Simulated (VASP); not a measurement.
# Al14VN16 (a cell with a defect) in VASP: single point with PBE

Aim: the single point of Al14VN16 (a cell with a defect) with PBE.

Everything below comes from runs of VASP 6.6.1. Logs are shortened: lines on timing, memory, paths and dates and some standing lists are left out, and cuts for length are marked.

### 1 The cell of the first run

The cell holds a defect, 31 atoms: a = 6.260 Å, b = 6.260 Å, c = 10.035 Å, α = 90.00°, β = 90.00°, γ = 120.00°.

### 2 Single point, PBE

File INCAR:

```
  ALGO = Normal
  EDIFF = 1E-6
  ENCUT = 520
  GGA = PE
  GGA_COMPAT = F
  ISIF = 2
  ISMEAR = -1
  LASPH = T
  LCHARG = T
  LELF = T
  LREAL = Auto
  LVHAR = T
  LWAVE = F
  NBANDS = 88
  NELECT = 136.0
  NELM = 120
  PREC = Accurate
  SIGMA = 0.01
```

File KPOINTS:

```
k-points
0
Gamma
  1 1 1
```

File POSCAR:

```
Al14VN16
1.0
    6.2595139128      0.0000000578      0.0000000000
   -3.1297570064      5.4208980350      0.0000000000
    0.0000000000      0.0000000000     10.0348065929
V N Al
1 16 14
Direct
    0.3315294349      0.1673290924      0.2484028213
    0.3395452705      0.1593659003      0.4172299772
    0.1676193855      0.3326742146      0.1866128068
    0.3345074248      0.1651169582      0.9434892852
    0.1670176624      0.3329149873      0.7181049604
    0.3392231579      0.6844946738      0.4409582100
    0.1679909883      0.8327649964      0.1902296226
    0.3340815765      0.6756323406      0.9425171321
    0.1664289912      0.8362612867      0.6894856288
    0.8148784777      0.1603329130      0.4408587603
    0.6663102010      0.3308720861      0.1903138211
    0.8240986804      0.1655066964      0.9424782683
    0.6646314149      0.3344078721      0.6893550397
    0.8296580209      0.6700130229      0.4401160638
    0.6681497525      0.8312374493      0.1899075320
    0.8313912955      0.6678326658      0.9419561608
    0.6667260300      0.8335944835      0.6938321243
    0.3302516877      0.1702713342      0.7486011919
    0.1650163948      0.3348057771      0.9834932978
    0.3370567663      0.6655490799      0.2621081563
    0.1623644254      0.8214437644      0.4992916664
    0.3302268457      0.6636421329      0.7457400127
    0.1673120495      0.8343399074      0.9984764971
    0.8342305302      0.1625046837      0.2620205507
    0.6781374062      0.3373493795      0.4992449672
    0.8363936877      0.1698702522      0.7456696470
    0.6652145469      0.3321936121      0.9986370595
    0.8307214290      0.6683508690      0.2542896157
    0.6605407393      0.8392025672      0.5009900296
    0.8313134957      0.6691934643      0.7489577807
    0.6644043864      0.8352300256      1.0012452428
```

Potentials or basis: VASP PAW PBE potentials, release 64 (V_sv, N, Al).

Command:

```console
cat potpaw_PBE.64/V_sv/POTCAR potpaw_PBE.64/N/POTCAR potpaw_PBE.64/Al/POTCAR > POTCAR
mpirun -np 1 vasp_gam > vasp.out
```

OUTCAR:

```text
EDIFF = 1E-6
   ENCUT = 520
   GGA = PE
   ISIF = 2
   ISMEAR = -1
   LASPH = T
   LREAL = Auto
   NELECT = 136.0
   NELM = 120
   PREC = Accurate

 ion  position               nearest neighbor table
   1  0.332  0.167  0.248-   2 1.70   3 1.89   7 1.91  11 1.91  23 3.09  27 3.09  24 3.10  20 3.10
                            28 3.13  28 3.13  21 3.14  25 3.14
   2  0.340  0.159  0.417-   1 1.70  21 2.01  25 2.01
   3  0.168  0.333  0.187-   1 1.89  20 1.96  24 1.96  19 2.04
   4  0.335  0.165  0.943-  23 1.88  27 1.88  19 1.88  18 1.96
   5  0.167  0.333  0.718-  18 1.79  26 1.81  22 1.81
   6  0.339  0.684  0.441-  20 1.80  21 1.80  29 1.84
   7  0.168  0.833  0.190-   1 1.91  23 1.92  28 1.94  20 1.96
   8  0.334  0.676  0.943-  23 1.85  31 1.89  19 1.89  22 1.98
   9  0.166  0.836  0.689-  18 1.91  22 1.91  21 1.91  30 1.91
  10  0.815  0.160  0.441-  24 1.80  25 1.80  29 1.84
  11  0.666  0.331  0.190-   1 1.91  27 1.92  28 1.94  24 1.96
  12  0.824  0.166  0.942-  27 1.85  31 1.89  19 1.89  26 1.98
  13  0.665  0.334  0.689-  18 1.91  26 1.91  25 1.91  30 1.91
  14  0.830  0.670  0.440-  28 1.86  25 1.90  21 1.90  29 1.93
  15  0.668  0.831  0.190-  28 1.88  31 1.89  20 1.94  24 1.94
  16  0.831  0.668  0.942-  27 1.91  23 1.91  31 1.91  30 1.94
  17  0.667  0.834  0.694-  30 1.87  26 1.90  22 1.90  29 1.94
  18  0.330  0.170  0.749-   5 1.79   9 1.91  13 1.91   4 1.96  19 2.96  22 3.09  26 3.09  27 3.10
[... 13 lines left out ...]
  25  0.678  0.337  0.499-  10 1.80  14 1.90  13 1.91   2 2.01  24 2.98  21 3.03  26 3.04  28 3.04
                            29 3.06  30 3.09  18 3.13   1 3.14  29 3.20  21 3.23
  26  0.836  0.170  0.746-   5 1.81  17 1.90  13 1.91  12 1.98  19 2.98  25 3.04  29 3.04  18 3.09
                            22 3.09  27 3.12  30 3.12  31 3.14  30 3.14  22 3.17  18 3.17
  27  0.665  0.332  0.999-  12 1.85   4 1.88  16 1.91  11 1.92   1 3.09  18 3.10  30 3.10  31 3.11
                            23 3.12  26 3.12  19 3.12  19 3.14  23 3.14  28 3.15  31 3.15  24 3.22
  28  0.831  0.668  0.254-  14 1.86  15 1.88   7 1.94  11 1.94  25 3.04  21 3.05  20 3.08  24 3.08
                            29 3.09  31 3.12   1 3.13   1 3.13  27 3.15  23 3.15  24 3.18  20 3.18
  29  0.661  0.839  0.501-  10 1.84   6 1.84  14 1.93  17 1.94  20 2.97  24 2.97  22 3.04  26 3.04
                            21 3.06  25 3.06  28 3.09  30 3.10  25 3.20  21 3.20
  30  0.831  0.669  0.749-  17 1.87  13 1.91   9 1.91  16 1.94  21 3.08  25 3.09  23 3.10  29 3.10
                            27 3.10  31 3.11  26 3.12  22 3.12  18 3.13  18 3.13  22 3.14  26 3.14
  31  0.664  0.835  0.001-  12 1.89   8 1.89  15 1.89  16 1.91  27 3.11  23 3.11  30 3.11  28 3.12
                            19 3.13  19 3.14  22 3.14  26 3.14  23 3.15  27 3.15  24 3.16  20 3.16

  LATTYP: Found a hexagonal cell.
 ALAT       =     6.2595139128
 C/A-ratio  =     1.6031287306

  Lattice vectors:

 A1 = (   6.2595139128,   0.0000000578,   0.0000000000)
 A2 = (  -3.1297570064,   5.4208980350,   0.0000000000)
 A3 = (   0.0000000000,   0.0000000000,  10.0348065929)

Analysis of symmetry for initial positions (statically):
=====================================================================
 Subroutine PRICEL returns:
 Original cell was already a primitive cell.

 Routine SETGRP: Setting up the symmetry group for a
 hexagonal supercell.

 Subroutine GETGRP returns: Found  1 space group operations
 (whereof  1 operations were pure point group operations)
 out of a pool of 24 trial point group operations.

The static configuration has the point symmetry C_1 .

Analysis of symmetry for dynamics (positions and initial velocities):
=====================================================================
 Subroutine PRICEL returns:
 Original cell was already a primitive cell.

 Routine SETGRP: Setting up the symmetry group for a
 hexagonal supercell.

 Subroutine GETGRP returns: Found  1 space group operations
 (whereof  1 operations were pure point group operations)
 out of a pool of 24 trial point group operations.

The dynamic configuration has the point symmetry C_1 .

 Subroutine INISYM returns: Found  1 space group operations
 (whereof  1 operations are pure point group operations),
 and found     1 'primitive' translations

----------------------------------------------------------------------------------------

                                     Primitive cell

  volume of cell :     340.5029

  direct lattice vectors                    reciprocal lattice vectors
[... 44 lines left out ...]
                 3           3
                 4           4
                 5           5
                 6           6
[... 23 lines left out ...]
                30          30
                31          31

----------------------------------------------------------------------------------------

 KPOINTS: k-points

Automatic generation of k-mesh.
 Grid dimensions read from file:
 generate k-points for:    1    1    1

 Generating k-lattice:

  Cartesian coordinates                     Fractional coordinates (reciprocal lattice)
     0.159756813  0.092235641  0.000000000     1.000000000 -0.000000000  0.000000000
    -0.000000002  0.184471279  0.000000000     0.000000000  1.000000000  0.000000000
     0.000000000  0.000000000  0.099653141     0.000000000  0.000000000  1.000000000

  Length of vectors
     0.184471279  0.184471279  0.099653141

  Shift w.r.t. Gamma in fractional coordinates (k-lattice)
     0.000000000  0.000000000  0.000000000

 Subroutine IBZKPT returns following result:
 ===========================================

 Found      1 irreducible k-points:

 Following reciprocal coordinates:
            Coordinates               Weight
  0.000000  0.000000  0.000000      1.000000
   k-points           NKPTS =      1   k-points in BZ     NKDIM =      1   number of bands    NBANDS=     88
   number of dos      NEDOS =    301   number of ions     NIONS =     31
   total plane-waves  NPLWV = 184320
   dimension x,y,z NGX =    48 NGY =   48 NGZ =   80
   dimension x,y,z NGXF=    96 NGYF=   96 NGZF=  160
   ions per type =               1  16  14
   NGX,Y,Z   is equivalent  to a cutoff of  12.75, 12.75, 13.25 a.u.
   NGXF,Y,Z  is equivalent  to a cutoff of  25.50, 25.50, 26.51 a.u.
 SYSTEM =  unknown system
   PREC   = accura    normal or accurate (medium, high low for compatibility)
   ISTART =      0    job   : 0-new  1-cont  2-samecut
   ICHARG =      2    charge: 1-file 2-atom 10-const
   ISPIN  =      1    spin polarized calculation?
   LNONCOLLINEAR =      F non collinear calculations
   LSORBIT =      F    spin-orbit coupling
   LASPH  =      T    aspherical Exc in radial PAW
   ENCUT  =  520.0 eV  38.22 Ry    6.18 a.u.  11.64 11.64 18.66*2*pi/ulx,y,z
   NELM   =    120;   NELMIN=  2; NELMDL= -5     # of ELM steps
   EDIFF  = 0.1E-05   stopping-criterion for ELM
   LREAL  =      T    real-space projection
   EDIFFG = 0.1E-04   stopping-criterion for IOM
   NSW    =      0    number of steps for IOM
   IBRION =     -1    ionic relax: 0-MD 1-quasi-New 2-CG
   NFREE  =      0    steps in history (QN), initial steepest desc. (CG)
   ISIF   =      2    stress and relaxation
   ISYM   =      2    0-nonsym 1-usesym 2-fastsym
   POTIM  = 0.5000    time-step for ionic-motion
   TEBEG  =    0.0;   TEEND  =   0.0 temperature during run
   PSTRESS=    0.0 pullay stress
   NELECT =     136.0000    total number of electrons
   NUPDOWN=      -1.0000    fix difference up-down
   EMIN   =  10.00;   EMAX   =-10.00  energy-range for DOS
   EFERMI =   0.00;   METHOD = LEGACY
   ISMEAR =    -1;   SIGMA  =   0.01  broadening in eV -4-tet -1-fermi 0-gaus
   EFERMI_NEDOS =   21; number of points for ismear=-14 and -15
   IALGO  =     38    algorithm
   IMIX   =      4    mixing-type and parameters
     AMIX     =   0.40;   BMIX     =  1.00
     AMIX_MAG =   1.60;   BMIX_MAG =  1.00
  volume/ion in A,a.u.               =      10.98        74.12
  Fermi-wavevector in a.u.,A,eV,Ry     =   1.205630  2.278311 19.776675  1.453545
  Thomas-Fermi vector in A             =   2.341321
   LORBIT       =      0    0 simple, 1 ext, 2 COOP (PROOUT), +10 PAW based schemes
   GGA     = PE    functional components
   LHFCALC =     F    Hartree Fock is set to
   AEXX    =    0.0000 exact exchange contribution
   IVDW    =     0    specifies the selected vdW correction
   LEPSILON=     F    determine dielectric tensor
   LRPA    =     F    only Hartree local field effects (RPA)
 non-spin polarized calculation
  energy-cutoff  :      520.00
  volume of cell :      340.50
 maximum number of plane-waves:      4582
 NGX is ok and might be reduce to    48

 number of electron     135.9999992 magnetization

 Free energy of the ion-electron system (eV)
  ---------------------------------------------------
  ext. energy  EPLUGINS =         0.00000000
  ---------------------------------------------------
  free energy    TOTEN  =      -217.43188393 eV

  energy without entropy =     -217.43188393  energy(sigma->0) =     -217.43188393

 E-fermi :   7.5680     XC(G=0): -10.6905

 val. band max:        7.2745965628   @ k =   0.0000   0.0000   0.0000
 cond. band min:       8.0969351526   @ k =   0.0000   0.0000   0.0000
 fundamental gap:      0.8223385898
 Fermi energy:         7.5679558599

 k-point     1 :       0.0000    0.0000    0.0000
  band No.  band energies     occupation
      1     -58.0281      2.00000
      2     -32.0248      2.00000
      3     -32.0087      2.00000
      4     -31.8458      2.00000
      5      -9.5660      2.00000
      6      -8.7260      2.00000
[... 72 lines left out ...]
     79      11.2229      0.00000
     80      11.2716      0.00000
 [bands above 80 left out]

------------------------ aborting loop because EDIFF is reached ----------------------------------------

  FORCE on cell =-STRESS in cart. coord.  units (eV):
  Direction    XX          YY          ZZ          XY          YZ          ZX
  --------------------------------------------------------------------------------------
  -------------------------------------------------------------------------------------
  Total       22.1860942     21.5295543     -2.7192569     -0.6774715      0.4587769     -0.7308506
  in kB      104.3928080    101.3035735    -12.7949905     -3.1877243      2.1586949     -3.4388902
  external PRESSURE =      64.3004636 kB  Pullay stress =       0.0000000 kB

 VOLUME and BASIS-vectors are now :
 -----------------------------------------------------------------------------
  energy-cutoff  :      520.00
  volume of cell :      340.50
      direct lattice vectors                 reciprocal lattice vectors
     6.259513913  0.000000058  0.000000000     0.159756813  0.092235641  0.000000000
    -3.129757006  5.420898035  0.000000000    -0.000000002  0.184471279  0.000000000
     0.000000000  0.000000000 10.034806593     0.000000000  0.000000000  0.099653141

 POSITION                                       TOTAL-FORCE (eV/Angst)
 -----------------------------------------------------------------------------------
      1.55151      0.90707      2.49267         0.659826     -0.352758     -0.829231
      1.62661      0.86391      4.18682         0.336360     -0.176461     -0.442780
      0.00803      1.80339      1.87262        -0.376181      0.178488      0.539233
      1.57708      0.89508      9.46773         0.212383     -0.117172      0.401272
      0.00351      1.80470      7.20604        -0.279281      0.178996      1.519744
     -0.01893      3.71058      4.42493         0.184343      0.636626      0.306277
[... 23 lines left out ...]
      3.10921      3.62763      7.51565         0.114952     -0.069890     -0.386386
      1.54478      4.52770      0.01250        -0.213581      0.121137     -0.446321
 -----------------------------------------------------------------------------------
    total drift:                               -0.003968      0.000368      0.001334

  FREE ENERGIE OF THE ION-ELECTRON SYSTEM (eV)
  ---------------------------------------------------
  free  energy   TOTEN  =      -217.4318839339 eV

  energy  without entropy=     -217.4318839339  energy(sigma->0) =     -217.43188393
```

Run time: 1.7 min. Hardware: 1 thread of Intel Xeon 8481C, shared host; peak memory 0.42 GiB.

Results:

```yaml
Free_energy: -217.4319 eV
Largest_force: 1.556 eV/Å
```

Forces in eV/Å, atoms in the order of the input:
```
V    0.660 -0.353 -0.829
N    0.336 -0.176 -0.443
N   -0.376  0.178  0.539
N    0.212 -0.117  0.401
N   -0.279  0.179  1.520
N    0.184  0.637  0.306
N   -0.480 -0.020  0.678
N    0.126 -0.189  0.177
N   -0.153  0.051  0.134
N   -0.454 -0.468  0.303
N   -0.221  0.435  0.684
N    0.224  0.000  0.189
N   -0.160  0.069  0.144
N    0.293 -0.173  0.724
N    0.071 -0.028  0.452
N    0.276 -0.137  0.226
N   -0.200  0.096  0.017
Al   0.068 -0.038 -0.254
Al  -0.213  0.116 -0.534
Al   0.193 -0.007 -0.496
Al  -0.012  0.133 -0.132
Al   0.132 -0.161 -0.220
Al  -0.038  0.030 -0.588
Al   0.094 -0.162 -0.492
Al  -0.117 -0.057 -0.140
Al   0.209 -0.027 -0.212
Al  -0.040  0.004 -0.601
Al  -0.108  0.064 -0.459
Al  -0.131  0.071 -0.262
Al   0.115 -0.070 -0.386
Al  -0.214  0.121 -0.446
```

Levels at points of the mesh, in eV from the Fermi level:
```tsv
k point	band 64	band 65	band 66	band 67	band 68	band 69	band 70	band 71	band 72	band 73
(0.00, 0.00, 0.00)	-2.15	-2.12	-1.61	-1.20	-0.29	0.53	0.63	1.56	1.71	2.02
```

Caveat: the k points lie up to 1.16 Å⁻¹ apart, too coarse for converged energies, forces and pressures; the cell carries a net charge on a neutralising background, which shifts energy and pressure; the cell is charged against a uniform background, so pressure and absolute levels hang on convention.
